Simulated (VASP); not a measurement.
# I in VASP: notebook

I is run at these levels: PBE; tasks: single point.

All numbers are computed with VASP 6.6.1; they aren't measurements. Logs are shortened: lines on timing, memory, paths and dates and some standing lists are left out, and cuts for length are marked.

## (1) The cell of the first run

The cell holds a sheet with vacuum, 1 atom: a = 3.172 Å, b = 3.172 Å, c = 23.800 Å, α = 90.00°, β = 90.00°, γ = 90.00°.

## (2) Single point, PBE

Input file INCAR:

```
SYSTEM = I
  ALGO = Normal
  DIPOL = 0.5 0.5 0.294
  EDIFF = 1E-6
  ENCUT = 400
  GGA = PE
  GGA_COMPAT = .False.
  IDIPOL = 3
  ISIF = 2
  ISMEAR = 0
  LASPH = .True.
  LCHARG = .False.
  LDIPOL = .True.
  LREAL = .False.
  LWAVE = .False.
  NBANDS = 10
  NELM = 120
  NELMDL = -8
  PREC = Accurate
  SIGMA = 0.1
```

Input file KPOINTS:

```
k-points
0
Gamma
  6 6 1
  0 0 0
```

Input file POSCAR:

```
I
1.0
    2.2428340541     -2.2428340541      0.0000000000
    2.2428340541      2.2428340541      0.0000000000
    0.0000000000      0.0000000000     23.8000000000
I
1
Direct
    0.0000000000      0.0000000000      0.2941176471
```

Potentials or basis: VASP PAW PBE potentials, release 64 (I).

Run with:

```console
cat potpaw_PBE.64/I/POTCAR > POTCAR
mpirun -np 1 vasp_std > vasp.out
```

OUTCAR:

```text
SYSTEM = I
   EDIFF = 1E-6
   ENCUT = 400
   GGA = PE
   ISIF = 2
   ISMEAR = 0
   LASPH = .True.
   LREAL = .False.
   NELM = 120
   NELMDL = -8
   PREC = Accurate

 ion  position               nearest neighbor table
   1  0.000  0.000  0.294-

  LATTYP: Found a simple tetragonal cell.
 ALAT       =     3.1718463375
 C/A-ratio  =     7.5035160811

  Lattice vectors:

 A1 = (   2.2428340541,  -2.2428340541,   0.0000000000)
 A2 = (   2.2428340541,   2.2428340541,   0.0000000000)
 A3 = (   0.0000000000,   0.0000000000,  23.8000000000)

Analysis of symmetry for initial positions (statically):
=====================================================================
 Subroutine PRICEL returns:
 Original cell was already a primitive cell.

 Routine SETGRP: Setting up the symmetry group for a
 simple tetragonal supercell.

 Subroutine GETGRP returns: Found 16 space group operations
 (whereof  8 operations were pure point group operations)
 out of a pool of 16 trial point group operations.

The static configuration has the point symmetry C_4v.
 The point group associated with its full space group is D_4h.

Analysis of symmetry for dynamics (positions and initial velocities):
=====================================================================
 Subroutine PRICEL returns:
 Original cell was already a primitive cell.

 Routine SETGRP: Setting up the symmetry group for a
 simple tetragonal supercell.

 Subroutine GETGRP returns: Found 16 space group operations
 (whereof  8 operations were pure point group operations)
 out of a pool of 16 trial point group operations.

The dynamic configuration has the point symmetry C_4v.
 The point group associated with its full space group is D_4h.

 Subroutine INISYM returns: Found 16 space group operations
 (whereof  8 operations are pure point group operations),
 and found     1 'primitive' translations

----------------------------------------------------------------------------------------

                                     Primitive cell

  volume of cell :     239.4425

  direct lattice vectors                    reciprocal lattice vectors
     2.242834054 -2.242834054  0.000000000     0.222932231 -0.222932231  0.000000000
     2.242834054  2.242834054  0.000000000     0.222932231  0.222932231  0.000000000
     0.000000000  0.000000000 23.800000000     0.000000000  0.000000000  0.042016807

  length of vectors
     3.171846337  3.171846337 23.800000000     0.315273785  0.315273785  0.042016807

  position of ions in fractional coordinates (direct lattice)
     0.000000000  0.000000000  0.294117647

  ion indices of the primitive-cell ions
   primitive index   ion index
                 1           1

----------------------------------------------------------------------------------------

 KPOINTS: k-points

Automatic generation of k-mesh.
 Grid dimensions read from file:
 generate k-points for:    6    6    1

 Generating k-lattice:

  Cartesian coordinates                     Fractional coordinates (reciprocal lattice)
     0.037155372 -0.037155372  0.000000000     0.166666667  0.000000000  0.000000000
     0.037155372  0.037155372  0.000000000     0.000000000  0.166666667  0.000000000
     0.000000000  0.000000000  0.042016807     0.000000000  0.000000000  1.000000000

  Length of vectors
     0.052545631  0.052545631  0.042016807

  Shift w.r.t. Gamma in fractional coordinates (k-lattice)
     0.000000000  0.000000000  0.000000000

 Subroutine IBZKPT returns following result:
 ===========================================

 Found     10 irreducible k-points:

 Following reciprocal coordinates:
            Coordinates               Weight
  0.000000  0.000000  0.000000      1.000000
  0.166667  0.000000  0.000000      4.000000
  0.333333  0.000000  0.000000      4.000000
  0.500000  0.000000  0.000000      2.000000
  0.166667  0.166667  0.000000      4.000000
  0.333333  0.166667  0.000000      8.000000
  0.500000  0.166667  0.000000      4.000000
  0.333333  0.333333  0.000000      4.000000
  0.500000  0.333333  0.000000      4.000000
  0.500000  0.500000  0.000000      1.000000
   k-points           NKPTS =     10   k-points in BZ     NKDIM =     10   number of bands    NBANDS=     10
   number of dos      NEDOS =    301   number of ions     NIONS =      1
   total plane-waves  NPLWV =  92160
   dimension x,y,z NGX =    24 NGY =   24 NGZ =  160
   dimension x,y,z NGXF=    48 NGYF=   48 NGZF=  320
   ions per type =               1
   NGX,Y,Z   is equivalent  to a cutoff of  12.58, 12.58, 11.18 a.u.
   NGXF,Y,Z  is equivalent  to a cutoff of  25.16, 25.16, 22.35 a.u.
 SYSTEM =  I
   PREC   = accura    normal or accurate (medium, high low for compatibility)
   ISTART =      0    job   : 0-new  1-cont  2-samecut
   ICHARG =      2    charge: 1-file 2-atom 10-const
   ISPIN  =      1    spin polarized calculation?
   LNONCOLLINEAR =      F non collinear calculations
   LSORBIT =      F    spin-orbit coupling
   LASPH  =      T    aspherical Exc in radial PAW
   ENCUT  =  400.0 eV  29.40 Ry    5.42 a.u.   5.17  5.17 38.81*2*pi/ulx,y,z
   NELM   =    120;   NELMIN=  2; NELMDL= -8     # of ELM steps
   EDIFF  = 0.1E-05   stopping-criterion for ELM
   LREAL  =      F    real-space projection
   EDIFFG = 0.1E-04   stopping-criterion for IOM
   NSW    =      0    number of steps for IOM
   IBRION =     -1    ionic relax: 0-MD 1-quasi-New 2-CG
   NFREE  =      0    steps in history (QN), initial steepest desc. (CG)
   ISIF   =      2    stress and relaxation
   ISYM   =      2    0-nonsym 1-usesym 2-fastsym
   POTIM  = 0.5000    time-step for ionic-motion
   TEBEG  =    0.0;   TEEND  =   0.0 temperature during run
   PSTRESS=    0.0 pullay stress
   NELECT =       7.0000    total number of electrons
   NUPDOWN=      -1.0000    fix difference up-down
   EMIN   =  10.00;   EMAX   =-10.00  energy-range for DOS
   EFERMI =   0.00;   METHOD = LEGACY
   ISMEAR =     0;   SIGMA  =   0.10  broadening in eV -4-tet -1-fermi 0-gaus
   EFERMI_NEDOS =   21; number of points for ismear=-14 and -15
   IALGO  =     38    algorithm
   IMIX   =      4    mixing-type and parameters
     AMIX     =   0.40;   BMIX     =  1.00
     AMIX_MAG =   1.60;   BMIX_MAG =  1.00
  volume/ion in A,a.u.               =     239.44      1615.84
  Fermi-wavevector in a.u.,A,eV,Ry     =   0.504321  0.953029  3.460502  0.254340
  Thomas-Fermi vector in A             =   1.514284
   LORBIT       =      0    0 simple, 1 ext, 2 COOP (PROOUT), +10 PAW based schemes
   GGA     = PE    functional components
   LHFCALC =     F    Hartree Fock is set to
   AEXX    =    0.0000 exact exchange contribution
   IVDW    =     0    specifies the selected vdW correction
   LEPSILON=     F    determine dielectric tensor
   LRPA    =     F    only Hartree local field effects (RPA)
 non-spin polarized calculation
 Gauss-broadening in eV      SIGMA  =   0.10
  energy-cutoff  :      400.00
  volume of cell :      239.44
 maximum number of plane-waves:      4376
 NGX is ok and might be reduce to    24
   NGX = 11   NGY = 11   NGZ = 77

 number of electron       7.0000000 magnetization

 dipolmoment           0.000000      0.000000     -0.000002 electrons x Angstroem

 Free energy of the ion-electron system (eV)
  ---------------------------------------------------
  ext. energy  EPLUGINS =         0.00000000
  ---------------------------------------------------
  free energy    TOTEN  =        -1.32631207 eV

  energy without entropy =       -1.31627510  energy(sigma->0) =       -1.32129359

 E-fermi :  -4.2133     XC(G=0):  -1.7667

 val. band max:       -4.2611106423   @ k =   0.3333   0.1667   0.0000
 cond. band min:      -3.8818550764   @ k =   0.5000   0.1667   0.0000
 fundamental gap:      0.3792555660
 Fermi energy:        -4.2132530996

 k-point     1 :       0.0000    0.0000    0.0000
  band No.  band energies     occupation
      1     -17.8359      2.00000
      2      -7.1499      2.00000
      3      -2.9245      0.00000
      4      -2.9245      0.00000
      5       0.3131      0.00000
      6       1.3050      0.00000
      7       1.5479      0.00000
      8       2.2626      0.00000
      9       2.4490      0.00000
     10       3.2934      0.00000

 k-point     2 :       0.1667    0.0000    0.0000
  band No.  band energies     occupation
      1     -17.5477      2.00000
      2      -6.8591      2.00000
      3      -5.1424      2.00000
      4      -2.6866      0.00000
      5       0.7285      0.00000
      6       1.6808      0.00000
      7       1.9630      0.00000
      8       2.6480      0.00000
      9       2.8623      0.00000
     10       4.0725      0.00000

 k-point     3 :       0.3333    0.0000    0.0000
  band No.  band energies     occupation
      1     -16.8377      2.00000
      2      -8.0394      2.00000
      3      -6.1516      2.00000
      4      -2.1463      0.00000
      5       1.9383      0.00000
      6       2.0524      0.00000
      7       3.2070      0.00000
      8       3.3164      0.00000
      9       4.0927      0.00000
     10       4.1022      0.00000

 k-point     4 :       0.5000    0.0000    0.0000
  band No.  band energies     occupation
      1     -16.3700      2.00000
      2      -9.3012      2.00000
      3      -5.6934      2.00000
      4      -1.8322      0.00000
      5       1.1701      0.00000
      6       3.6296      0.00000
      7       4.3031      0.00000
      8       4.9166      0.00000
      9       5.2697      0.00000
     10       5.2943      0.00000
[... 40 lines left out ...]
 k-point     8 :       0.3333    0.3333    0.0000
  band No.  band energies     occupation
      1     -15.8315      2.00000
      2      -7.1766      2.00000
      3      -7.0771      2.00000
      4      -5.2055      2.00000
      5       2.1925      0.00000
      6       3.0536      0.00000
      7       3.6577      0.00000
      8       4.3526      0.00000
      9       4.8675      0.00000
     10       4.9609      0.00000

 k-point     9 :       0.5000    0.3333    0.0000
  band No.  band energies     occupation
      1     -15.3569      2.00000
      2      -8.3906      2.00000
      3      -6.7262      2.00000
      4      -4.7853      2.00000
      5       1.1044      0.00000
      6       2.5831      0.00000
      7       4.6311      0.00000
      8       5.1975      0.00000
      9       6.0917      0.00000
     10       6.8551      0.00000

 k-point    10 :       0.5000    0.5000    0.0000
  band No.  band energies     occupation
      1     -14.8765      2.00000
      2      -7.9919      2.00000
      3      -7.9919      2.00000
      4      -4.3913      1.98821
      5      -0.0433      0.00000
      6       3.6112      0.00000
      7       3.6112      0.00000
      8       6.0718      0.00000
      9       6.7293      0.00000
     10       7.7121      0.00000

------------------------ aborting loop because EDIFF is reached ----------------------------------------

 vacuum level on the upper side and lower side of the slab       (xc-potential included)        -0.218        -0.226

  FORCE on cell =-STRESS in cart. coord.  units (eV):
  Direction    XX          YY          ZZ          XY          YZ          ZX
  --------------------------------------------------------------------------------------
  -------------------------------------------------------------------------------------
  Total        0.6792274      0.6792274     -0.0028063      0.0000000     -0.0000000     -0.0000000
  in kB        4.5449022      4.5449022     -0.0187781      0.0000000     -0.0000000     -0.0000000
  external PRESSURE =       3.0236754 kB  Pullay stress =       0.0000000 kB

 VOLUME and BASIS-vectors are now :
 -----------------------------------------------------------------------------
  energy-cutoff  :      400.00
  volume of cell :      239.44
      direct lattice vectors                 reciprocal lattice vectors
     2.242834054 -2.242834054  0.000000000     0.222932231 -0.222932231  0.000000000
     2.242834054  2.242834054  0.000000000     0.222932231  0.222932231  0.000000000
     0.000000000  0.000000000 23.800000000     0.000000000  0.000000000  0.042016807

 POSITION                                       TOTAL-FORCE (eV/Angst)
 -----------------------------------------------------------------------------------
      0.00000      0.00000      7.00000        -0.000000      0.000000      0.000000
 -----------------------------------------------------------------------------------
    total drift:                                0.000000      0.000000     -0.000015

  FREE ENERGIE OF THE ION-ELECTRON SYSTEM (eV)
  ---------------------------------------------------
  free  energy   TOTEN  =        -1.3263120745 eV

  energy  without entropy=       -1.3162750961  energy(sigma->0) =       -1.32129359

 vacuum level on the upper side and lower side of the slab         1.363         1.362
```

Run time: 38 s. Hardware: 1 thread of Intel Xeon 8481C, shared host; peak memory 0.26 GiB.

Results:

- Free energy: -1.3263 eV
- Band gap on the k mesh: zero (an odd number of electrons rules out a gap without spin polarisation)

Caveat: spin-orbit coupling is left out, which moves the levels of the heavy elements; an odd number of electrons without spin polarisation forces a metal; a magnetic or distorted state may lie lower.

## (3) Single point, PBE

This run uses another cell than the first one.

Input file INCAR:

```
PREC = Accurate
ENCUT = 400
EDIFF = 1E-6
ISMEAR = -1
SIGMA = 0.15
LREAL = F
LASPH = T
NELM = 120
ALGO = Normal
ISIF = 2
LWAVE = F
LCHARG = T
LDIPOL = T
IDIPOL = 3
DIPOL = 0.5 0.5 0.294
GGA = PE
LELF = T
LVHAR = T
LVACPOTAV = T
NBANDS = 10
GGA_COMPAT = F
NELMDL = -8
```

Input file KPOINTS:

```
Automatic mesh
0
Gamma
  18 18 1
```

Input file POSCAR:

```
I
1.0
    2.2927585416     -2.2927585416      0.0000000000
    2.2927585416      2.2927585416      0.0000000000
    0.0000000000      0.0000000000     23.8000000000
I
1
Direct
    0.0000000000      0.0000000000      0.2941176471
```

Potentials or basis: VASP PAW PBE potentials, release 64 (I).

Run with:

```console
cat potpaw_PBE.64/I/POTCAR > POTCAR
mpirun -np 1 vasp_std > vasp.out
```

Wall time 79 s (1 thread of Intel Xeon (Emerald Rapids), shared host); peak memory 0.32 GiB.

The run converged. Its results:

| Item | Value |
| --- | --- |
| Free energy | -1.4320 eV |
| Band gap on the k mesh | zero (an odd number of electrons rules out a gap without spin polarisation) |

Levels at points of the mesh, in eV from the Fermi level:
```csv
k point,band 1,band 2,band 3,band 4,band 5,band 6,band 7,band 8
"(0.00, 0.00, 0.00)",-13.59,-2.96,0.81,0.81,4.39,5.37,5.53,6.29
"(0.50, 0.00, 0.00)",-12.32,-4.99,-1.66,1.77,5.27,7.57,8.24,8.82
"(0.50, 0.50, 0.00)",-11.03,-3.81,-3.81,-0.50,4.13,7.58,7.58,10.03
```

Caveat: spin-orbit coupling is left out, which moves the levels of the heavy elements; an odd number of electrons without spin polarisation forces a metal; a magnetic or distorted state may lie lower.

[end of part 1 of 2]

The gap in the log of VASP goes by the Fermi energy; the results here count the filled bands.